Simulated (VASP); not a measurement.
LuHg, 2 atoms in the cell. Symmetry: Pm-3m, No. 221, cubic system. The conventional cell has a = 3.533 Å, b = 3.533 Å, c = 3.533 Å, α = 90.00°, β = 90.00°, γ = 90.00°. Within 4.0 Å of Lu (site symmetry m-3m) lie 8 Hg at 3.06 Å and 6 Lu at 3.53 Å. Within 4.0 Å of Hg (site symmetry m-3m) lie 8 Lu at 3.06 Å and 6 Hg at 3.53 Å. 

- Program: VASP 6.6.1
- Task: electric field gradients
- Functional: LDA
- Potentials or basis: VASP PAW PBE potentials, release 64 (Lu, Hg)
- Cutoff: 520 eV
- k mesh: 10 × 10 × 10
- Occupations: fermi-dirac, width 0.05 eV
- Spin: no spin polarisation
- Dipole correction: no
- Further INCAR settings: ALGO = Normal; EDIFF = 1e-08; NBANDS = 26

Potentials or basis: VASP PAW PBE potentials, release 64 (Lu, Hg).

Command:

```console
$ cat potpaw_PBE.64/Lu/POTCAR potpaw_PBE.64/Hg/POTCAR > POTCAR
$ mpirun -np 1 vasp_std > vasp.out
```

Hardware: 1 thread of Intel Xeon 8481C, on a shared host.

Question: Estimate the wall time of this run.

Answer: Wall time 54 s on 1 thread of Intel Xeon 8481C (shared host), peak memory 0.2 GiB. Counts: scf iterations 14, k points 56.
